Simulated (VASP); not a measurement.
Crystal: LaNbO.

```
La Nb O
1.0
     3.98815    0.00000    0.00000
     0.00000    3.98815    0.00000
     0.00000    0.00000    3.96832
La Nb O
1 1 1
Direct
  0.50000 0.50000 0.50000
  0.00000 0.00000 0.00000
  0.00000 0.00000 0.50000
```

The cell was generated, and may not be a known phase.

| Property | Result |
| --- | --- |
| Program | VASP 6.6.1 |
| Task | relaxation of cell and atoms |
| Functional | PBE |
| Potentials or basis | VASP PAW PBE potentials, release 64 (La, Nb_sv, O) |
| Cutoff | 600 eV |
| k mesh | 5 × 5 × 5 |
| Occupations | gaussian, width 0.2 eV |
| Spin | no spin polarisation |

At the start: pressure -3.1 GPa; volume 21.04 Å³/atom.

Problem. How do energy, volume and symmetry change on relaxing?

Solution. Over 6 steps the energy falls by 126.5 meV/atom and the volume is 18.72 Å³/atom (-11.0 %); space group P4/mmm (No. 123, to 0.1 Å) before and after.

The path:
```tsv
step	energy change (eV)	largest force (eV/Å)	pressure (GPa)	volume (Å³)
1	0.0000	0.0000	-3.15	63.12
2	-0.3334	0.0000	-4.52	59.20
3	-0.3554	0.0000	-3.89	58.14
4	-0.3231	0.0000	6.92	53.42
5	-0.3794	0.0000	-0.07	56.21
6	-0.3794	0.0000	0.01	56.17
```

Final structure:
```yaml
crystal:
  lattice:
    - [3.67150, 0.00000, 0.00000]
    - [0.00000, 3.67150, 0.00000]
    - [0.00000, 0.00000, 4.16674]
  atoms:
    - { symbol: La, position: [0.50000, 0.50000, 0.50000] }
    - { symbol: Nb, position: [0.00000, 0.00000, 0.00000] }
    - { symbol: O, position: [0.00000, 0.00000, 0.50000] }
```

Cost: the PBE cell relaxation behind this (3 atoms in its input) took 3.6 min of wall time on one MPI rank of Intel Xeon 8481C. The command was `mpirun -np 1 vasp_std > vasp.out`. The host was shared with other jobs, which can slow a run.
